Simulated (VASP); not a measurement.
A run of VASP 6.6.1 is set up as follows.

INCAR

```
SYSTEM = InGaAs
ALGO = Normal ; DIPOL = 0.5 0.5 0.293
EDIFF = 1E-6 ; ENCUT = 400
GGA = PE ; GGA_COMPAT = .FALSE.
IDIPOL = 3 ; ISIF = 2
ISMEAR = 0 ; ISPIN = 2
IVDW = 12 ; LASPH = .TRUE.
LCHARG = .TRUE. ; LDIPOL = .TRUE.
LELF = .TRUE. ; LORBIT = 11
LREAL = .FALSE. ; LVACPOTAV = .TRUE.
LVHAR = .TRUE. ; LWAVE = .FALSE.
MAGMOM = 0 0 1 ; NBANDS = 26
NELM = 200 ; NELMDL = -8
PREC = Accurate ; SIGMA = 0.05
```

Contents of KPOINTS:

```
k-points
0
G
  6 6 1
  0 0 0
```

The input POSCAR:

```
InGaAs
1.0
    4.3353547912      0.0000000000      0.0000000000
   -2.1676773956      3.7545273836      0.0000000000
    0.0000000000      0.0000000000     17.6695326066
In As Ga
1 1 1
Direct
    0.3333333333      0.6666666667      0.2642702957
    0.6666666667      0.3333333333      0.2263783706
    0.6666666667      0.3333333333      0.3882124536
```

Potentials or basis: VASP PAW PBE potentials, release 64 (In_d, As, Ga_d).

Command:

```bash
$ cat potpaw_PBE.64/In_d/POTCAR potpaw_PBE.64/As/POTCAR potpaw_PBE.64/Ga_d/POTCAR > POTCAR
$ mpirun -np 1 vasp_std > vasp.out
```

Q: Predict the largest force.

A: 0.727 eV/Å.

Q: Estimate the net moment.

A: 0.00 μB per cell.

Q: Predict the dispersion energy per atom.

A: -0.179 eV.

Forces in eV/Å, atoms in the order of the input:
```
In   0.000  0.000  0.529
As   0.000  0.000 -0.727
Ga   0.000  0.000  0.198
```

Cost: the PBE+D3(BJ) single point behind this (3 atoms in its input) needed 3.8 min (wall time) on one MPI rank of Intel Xeon 8259CL. The host was shared with other jobs, which can slow a run.
